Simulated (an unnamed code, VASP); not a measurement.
## One calculation of In3Se, two programs

Contents of INCAR:

```
ALGO = Normal
EDIFF = 1E-7
ENCUT = 520
GGA = PS
ISIF = 2
ISMEAR = 0
IVDW = 12
LASPH = True
LCHARG = False
LREAL = False
LWAVE = False
NBANDS = 30
NELM = 80
PREC = Accurate
SIGMA = 0.15
```

KPOINTS

```
k-points
0
Gamma
  10 10 10
```

The input POSCAR:

```
In3Se
1.0
    4.4641254374      0.0000000000      0.0000000000
    0.0000000000      4.4641254374      0.0000000000
    0.0000000000      0.0000000000      4.5543007713
In Se
3 1
Direct
    0.0000000000      0.5000000000      0.5000000000
    0.5000000000      0.0000000000      0.5000000000
    0.5000000000      0.5000000000      0.0000000000
    0.0000000000      0.0000000000      0.0000000000
```

Input for the unnamed code:

```yaml
crystal:
  lattice:
    - [4.4641254374, 0.0, 0.0]
    - [0.0, 4.4641254374, 0.0]
    - [0.0, 0.0, 4.5543007713]
  atoms:
    - { symbol: In, position: [0.0, 0.5, 0.5] }
    - { symbol: In, position: [0.5, 0.0, 0.5] }
    - { symbol: In, position: [0.5, 0.5, 0.0] }
    - { symbol: Se, position: [0.0, 0.0, 0.0] }
basis:
  ecutwfc: 420
kpoints:
  mp_grid: { grid: [10, 10, 10] }
hamiltonian:
  xc: pbesol
  pseudopotentials: { kind: paw, paw: { folder: soft_1 } }
  dispersion: d3bj
scf:
  occupations: { method: gaussian, width: 0.15 }
output:
  forces: true
  stress: true
  eigenvalues: true
```

Alike in both runs: task single point; functional PBEsol; dispersion D3(BJ); k mesh 10 × 10 × 10; occupations gaussian, width 0.15 eV; no spin polarisation.

```csv
,VASP,unnamed code
version,VASP 6.6.1,unnamed code
potentials or method,"VASP PAW PBE potentials, release 64 (In_d, Se)","scalar-relativistic, plane waves, PAW"
plane-wave cutoff (eV),520,420
valence electrons in the cell,45,55
```

The unnamed code gave:

```
gap on the k mesh at the Fermi level (eV)                     : none
pressure (GPa)                                                : 3.6
traceless stress, the component that is largest in VASP (GPa) : -0.07
```

Problem. Which values does VASP return?

Solution. gap on the k mesh at the Fermi level (eV): none; pressure (GPa): 3.6; traceless stress, the component that is largest in VASP (GPa): -0.08.

VASP's potentials were made for PBE, not for PBEsol, and the unnamed code warns of the same on its side. A gap of «none» marks a metal or a gap that the smearing closes. VASP's potentials hold 45 valence electrons a cell and the unnamed code's 55, so a difference there can come from the potentials and not from the codes.

Cost of the runs:

|  | unnamed code | VASP |
| --- | --- | --- |
| wall time | 5.3 s | not given |
| run on | 2 threads | 1 core |
| processor | Intel Xeon 6975P-C (Granite Rapids) | Intel Xeon 6975P-C (Granite Rapids) |
| launch command | `dft run input.yaml --threads 2 --pin off --max-ram 4096MiB --backend cpu --events-out ev --progress --plain --runs-dir out` | `mpirun -np 1 vasp_std > vasp.out` |

Each run was timed once on a host shared with other jobs, which can slow it. A run may also have computed things that aren't shown. The unnamed code was a development build.
